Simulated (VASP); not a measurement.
# AlN (P6_3mc) in VASP: notebook, part 2 of 2

VASP 6.6.1. The steps go on from the part before.

## (3) Single point, PBE

The input, INCAR:

```
PREC = Accurate
ENCUT = 600
EDIFF = 1E-6
ISMEAR = 0
SIGMA = 0.01
LREAL = F
LASPH = T
NELM = 120
ALGO = Normal
ISIF = 2
LWAVE = F
LCHARG = T
GGA = PE
LELF = T
LVHAR = T
NBANDS = 16
GGA_COMPAT = F
```

The input, KPOINTS:

```
regular mesh
0
Gamma
  12 12 6
```

The input, POSCAR:

```
AlN
1.0
    3.1066937602      0.0000000000      0.0000000000
   -1.5533468801      2.6904757181      0.0000000000
    0.0000000000      0.0000000000      4.9785915519
Al N
2 2
Direct
    0.3333333333      0.6666666667     -0.0032954727
    0.6666666667      0.3333333333      0.4967045273
    0.3333333333      0.6666666667      0.3782954727
    0.6666666667      0.3333333333      0.8782954727
```

Potentials or basis: VASP PAW PBE potentials, release 64 (Al, N).

Started as:

```console
cat potpaw_PBE.64/Al/POTCAR potpaw_PBE.64/N/POTCAR > POTCAR
mpirun -np 1 vasp_std > vasp.out
```

OUTCAR:

```text
PREC = Accurate
   ENCUT = 600
   EDIFF = 1E-6
   ISMEAR = 0
   LREAL = F
   LASPH = T
   NELM = 120
   ISIF = 2
   GGA = PE

 ion  position               nearest neighbor table
   1  0.333  0.667  0.997-   4 1.89   4 1.89   4 1.89   3 1.90   2 3.07   2 3.07   2 3.07   2 3.07
                             2 3.07   2 3.07
   2  0.667  0.333  0.497-   3 1.89   3 1.89   3 1.89   4 1.90   1 3.07   1 3.07   1 3.07   1 3.07
                             1 3.07   1 3.07
   3  0.333  0.667  0.378-   2 1.89   2 1.89   2 1.89   1 1.90
   4  0.667  0.333  0.878-   1 1.89   1 1.89   1 1.89   2 1.90

[... 653 lines left out ...]

 [... further k-points ...]
[... 5 lines left out ...]
  --------------------------------------------------------------------------------------
  -------------------------------------------------------------------------------------
  Total        1.1235072      1.1235072      1.0843232      0.0000000      0.0000000      0.0000000
  in kB       43.2566042     43.2566042     41.7479650      0.0000000      0.0000000      0.0000000
  external PRESSURE =      42.7537244 kB  Pullay stress =       0.0000000 kB

 VOLUME and BASIS-vectors are now :
 -----------------------------------------------------------------------------
  energy-cutoff  :      600.00
  volume of cell :       41.61
      direct lattice vectors                 reciprocal lattice vectors
     3.106693760  0.000000000  0.000000000     0.321885605  0.185840741  0.000000000
    -1.553346880  2.690475718  0.000000000     0.000000000  0.371681481  0.000000000
     0.000000000  0.000000000  4.978591552     0.000000000  0.000000000  0.200860020

 POSITION                                       TOTAL-FORCE (eV/Angst)
 -----------------------------------------------------------------------------------
     -0.00000      1.79365      4.96218         0.000000      0.000000     -0.009026
      1.55335      0.89683      2.47289        -0.000000      0.000000     -0.009026
     -0.00000      1.79365      1.88338        -0.000000      0.000000      0.009026
      1.55335      0.89683      4.37267         0.000000     -0.000000      0.009026
 -----------------------------------------------------------------------------------
    total drift:                               -0.000000      0.000000     -0.001072

  FREE ENERGIE OF THE ION-ELECTRON SYSTEM (eV)
  ---------------------------------------------------
  free  energy   TOTEN  =       -29.7708953801 eV

  energy  without entropy=      -29.7708953801  energy(sigma->0) =      -29.77089538
```

stdout:

```text
POSCAR found type information on POSCAR AlN
 POSCAR found :  2 types and       4 ions
 scaLAPACK will be used
 LDA part: xc-table for (Slater+PW92), standard interpolation
 POSCAR, INCAR and KPOINTS ok, starting setup
 FFT: planning ... GRIDC
 FFT: planning ... GRID_SOFT
 FFT: planning ... GRID
 WAVECAR not read
 entering main loop
```

It took 54 s on 1 thread of Intel Xeon 8481C, shared host; peak memory 0.2 GiB.

What came out:

```yaml
Free_energy: -29.7709 eV
Pressure: 4.3 GPa
Largest_force: 0.009 eV/Å
Band_gap_on_the_k_mesh: 4.24 eV
```

Forces in eV/Å, atoms in the order of the input:
```
Al   0.000  0.000 -0.009
Al   0.000  0.000 -0.009
N    0.000  0.000  0.009
N    0.000  0.000  0.009
```

Stress tensor (GPa, compression positive):
```
4.33 0.00 0.00
0.00 4.33 0.00
0.00 0.00 4.17
```

Caveat: the cell stands under pressure. A k mesh can miss the band edges.

## (4) Single point, PBE

The input, INCAR:

```
SYSTEM = AlN
PREC = Accurate
ENCUT = 600
EDIFF = 1E-6
ISMEAR = 0
SIGMA = 0.01
LREAL = .FALSE.
LASPH = .TRUE.
NELM = 120
ALGO = Normal
ISIF = 2
LWAVE = .FALSE.
LCHARG = .FALSE.
GGA = PE
NBANDS = 16
GGA_COMPAT = .FALSE.
```

The input, KPOINTS:

```
regular mesh
0
G
  12 12 8
  0 0 0
```

POSCAR is that of step 3.

Potentials or basis: VASP PAW PBE potentials, release 64 (Al, N).

Started as:

```console
cat potpaw_PBE.64/Al/POTCAR potpaw_PBE.64/N/POTCAR > POTCAR
mpirun -np 1 vasp_std > vasp.out
```

OUTCAR:

```text
SYSTEM = AlN
   PREC = Accurate
   ENCUT = 600
   EDIFF = 1E-6
   ISMEAR = 0
   LREAL = .FALSE.
   LASPH = .TRUE.
   NELM = 120
   ISIF = 2
   GGA = PE

 ion  position               nearest neighbor table
   1  0.333  0.667  0.997-   4 1.89   4 1.89   4 1.89   3 1.90   2 3.07   2 3.07   2 3.07   2 3.07
                             2 3.07   2 3.07
   2  0.667  0.333  0.497-   3 1.89   3 1.89   3 1.89   4 1.90   1 3.07   1 3.07   1 3.07   1 3.07
                             1 3.07   1 3.07
   3  0.333  0.667  0.378-   2 1.89   2 1.89   2 1.89   1 1.90
   4  0.667  0.333  0.878-   1 1.89   1 1.89   1 1.89   2 1.90

  LATTYP: Found a hexagonal cell.
 ALAT       =     3.1066937602
 C/A-ratio  =     1.6025369528

  Lattice vectors:

 A1 = (   3.1066937602,   0.0000000000,   0.0000000000)
 A2 = (  -1.5533468801,   2.6904757181,   0.0000000000)
 A3 = (   0.0000000000,   0.0000000000,   4.9785915519)

Analysis of symmetry for initial positions (statically):
=====================================================================
 Subroutine PRICEL returns:
 Original cell was already a primitive cell.

 Routine SETGRP: Setting up the symmetry group for a
 hexagonal supercell.

 Subroutine GETGRP returns: Found 12 space group operations
 (whereof  6 operations were pure point group operations)
[... 171 lines left out ...]
 E-fermi :   6.2450     XC(G=0): -10.9268

 val. band max:        6.1855010348   @ k =   0.0000   0.0000   0.0000
 cond. band min:      10.4292099406   @ k =   0.0000   0.0000   0.0000
 fundamental gap:      4.2437089058
 Fermi energy:         6.2450123018

 k-point     1 :       0.0000    0.0000    0.0000
  band No.  band energies     occupation
      1      -9.0219      2.00000
      2      -6.8673      2.00000
      3       0.1760      2.00000
      4       5.3262      2.00000
      5       5.3262      2.00000
      6       5.9751      2.00000
[... 433 lines left out ...]
      3       1.3463      2.00000
      4       2.1663      2.00000
      5       2.8017      2.00000
      6       4.3841      2.00000
[... 8 lines left out ...]
     15      18.5918      0.00000
     16      20.5783      0.00000

 [... further k-points ...]
[... 5 lines left out ...]
  --------------------------------------------------------------------------------------
  -------------------------------------------------------------------------------------
  Total        1.1235643      1.1235643      1.0843616      0.0000000      0.0000000     -0.0000000
  in kB       43.2588015     43.2588015     41.7494453      0.0000000      0.0000000     -0.0000000
  external PRESSURE =      42.7556828 kB  Pullay stress =       0.0000000 kB

 VOLUME and BASIS-vectors are now :
 -----------------------------------------------------------------------------
  energy-cutoff  :      600.00
  volume of cell :       41.61
      direct lattice vectors                 reciprocal lattice vectors
     3.106693760  0.000000000  0.000000000     0.321885605  0.185840741  0.000000000
    -1.553346880  2.690475718  0.000000000     0.000000000  0.371681481  0.000000000
     0.000000000  0.000000000  4.978591552     0.000000000  0.000000000  0.200860020

 POSITION                                       TOTAL-FORCE (eV/Angst)
 -----------------------------------------------------------------------------------
     -0.00000      1.79365      4.96218        -0.000000      0.000000     -0.009035
      1.55335      0.89683      2.47289        -0.000000      0.000000     -0.009035
     -0.00000      1.79365      1.88338        -0.000000      0.000000      0.009035
      1.55335      0.89683      4.37267         0.000000     -0.000000      0.009035
 -----------------------------------------------------------------------------------
    total drift:                               -0.000000      0.000000     -0.001072

  FREE ENERGIE OF THE ION-ELECTRON SYSTEM (eV)
  ---------------------------------------------------
  free  energy   TOTEN  =       -29.7708869226 eV

  energy  without entropy=      -29.7708869226  energy(sigma->0) =      -29.77088692
```

stdout:

```text
POSCAR found type information on POSCAR AlN
 POSCAR found :  2 types and       4 ions
 scaLAPACK will be used
 LDA part: xc-table for (Slater+PW92), standard interpolation
 POSCAR, INCAR and KPOINTS ok, starting setup
 FFT: planning ... GRIDC
 FFT: planning ... GRID_SOFT
 FFT: planning ... GRID
 WAVECAR not read
 entering main loop
```

Wall time 74 s (1 thread of AMD EPYC (Zen 3), shared host); peak memory 0.19 GiB.

Results:

```yaml
Free_energy: -29.7709 eV
Pressure: 4.3 GPa
Largest_force: 0.009 eV/Å
Band_gap_on_the_k_mesh: 4.24 eV
```

Forces on the atoms (eV/Å):
```
Al   0.000  0.000 -0.009
Al   0.000  0.000 -0.009
N    0.000  0.000  0.009
N    0.000  0.000  0.009
```

Stress tensor (GPa, compression positive):
```
4.33 0.00 0.00
0.00 4.33 0.00
0.00 0.00 4.17
```

Caveat: the cell stands under pressure. A k mesh can miss the band edges.

## (5) Summary

| level | potentials or basis | k mesh | gap on the mesh (eV) | pressure (GPa) | largest force (eV/Å) |
| --- | --- | --- | --- | --- | --- |
| LDA | VASP PAW LDA potentials, release 64 (Al, N) | 6 × 6 × 4 | 4.27 | -3.3 | - |
| PBE | VASP PAW PBE potentials, release 64 (Al, N) | 12 × 12 × 6 | 4.24 | 4.3 | 0.01 |
| PBE | VASP PAW PBE potentials, release 64 (Al, N) | 12 × 12 × 8 | 4.24 | 4.3 | 0.01 |

Alike in all rows: task single point; no spin polarisation; cell as given; cutoff (eV) 600; smearing gaussian 0.01 eV.

Caveats: the cell stands under pressure (at least some runs); the cell stands under tension (at least some runs).

Absolute energies hang on the potentials; compare differences alone.
